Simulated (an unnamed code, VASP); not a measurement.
**GaP in VASP and in the unnamed code**

The input POSCAR:

```
GaP
1.0
    0.0000000000      2.6982450000      2.6982450000
    2.6982450000      0.0000000000      2.6982450000
    2.6982450000      2.6982450000      0.0000000000
Ga P
1 1
Direct
    0.0000000000      0.0000000000      0.0000000000
    0.2500000000      0.2500000000      0.2500000000
```

File INCAR.step1:

```
SYSTEM = GaP
  PREC = Accurate
  ENCUT = 550
  ISMEAR = 0
  SIGMA = 0.01
  LREAL = .FALSE.
  LASPH = .TRUE.
  NELM = 120
  NBANDS = 16
  GGA = PE
  ALGO = Normal
  EDIFF = 1E-5
  LWAVE = .TRUE.
  LCHARG = .FALSE.
  GGA_COMPAT = .FALSE.
```

File INCAR.step2:

```
SYSTEM = GaP
  PREC = Accurate
  ENCUT = 550
  EDIFF = 1E-6
  ISMEAR = 0
  SIGMA = 0.01
  LREAL = .FALSE.
  LASPH = .TRUE.
  NELM = 120
  ALGO = Normal
  ISIF = 2
  LWAVE = .FALSE.
  LCHARG = .TRUE.
  METAGGA = R2SCAN
  LMIXTAU = .TRUE.
  LELF = .TRUE.
  LVHAR = .TRUE.
  NBANDS = 16
  ISTART = 1
  GGA_COMPAT = .FALSE.
```

The input KPOINTS:

```
Automatic mesh
0
G
  8 8 8
  0 0 0
```

Input for the unnamed code:

```yaml
crystal:
  lattice:
    - [0.0, 2.698245, 2.698245]
    - [2.698245, 0.0, 2.698245]
    - [2.698245, 2.698245, 0.0]
  atoms:
    - { symbol: Ga, position: [0.0, 0.0, 0.0] }
    - { symbol: P, position: [0.25, 0.25, 0.25] }
basis:
  ecutwfc: 500
kpoints:
  mp_grid: { grid: [8, 8, 8] }
  band_path:
    path:
      - [0.0, 0.0, 0.0]
      - [0.0, 0.0, 0.0]
      - [0.4276496724, 0.4276496724, 0.0]
      - [0.5, 0.5, 0.5]
      - [0.0051532684, 0.0051532684, 0.0]
      - [-0.0051532684, -0.0051532684, 0.0]
      - [0.0051532684, 0.0051532684, 0.0]
      - [-0.0051532684, -0.0051532684, 0.0]
    npoints: 1
hamiltonian:
  xc: r2scan
  pseudopotentials: { kind: paw }
scf:
  occupations: { method: fixed }
  n_extra_bands: 5
output:
  forces: true
  stress: true
  eigenvalues: true
```

Alike in both runs: task single point; functional r2SCAN; k mesh 8 × 8 × 8; no spin polarisation.

|  | VASP | unnamed code |
| --- | --- | --- |
| version | VASP 6.6.1 | unnamed code |
| potentials or method | VASP PAW PBE potentials, release 64 (Ga_d, P) | scalar-relativistic, plane waves, PAW |
| plane-wave cutoff (eV) | 550 | 500 |
| occupations | gaussian, width 0.01 eV | fixed |
| valence electrons in the cell | 18 | 18 |

|  | VASP | unnamed code | unnamed code less VASP |
| --- | --- | --- | --- |
| gap on the k mesh at the Fermi level (eV) | 1.85 | 1.85 | -0.004 |
| least direct gap on the mesh (eV) | 2.61 | 2.63 | +0.023 |
| pressure (GPa) | 2.8 | 2.9 | +0.06 |

VASP's potentials were made for PBE, not for r2SCAN.

Time and hardware:

|  | VASP | unnamed code |
| --- | --- | --- |
| wall time | not given | 1.6 s |
| run on | 1 core | 4 threads |
| processor | Intel Xeon Platinum 8259CL (Skylake/Cascade Lake) | AMD EPYC 7R43 (Zen 3) |
| launch command | `mpirun -np 1 vasp_std > vasp.out` | `dft run input.yaml --threads 4 --pin off --max-ram 8192MiB --backend cpu --events-out ev --progress --plain --runs-dir out` |

Each run was timed once on a shared host, so it is rough. A time includes anything else that the run computed. The unnamed code was a development build.
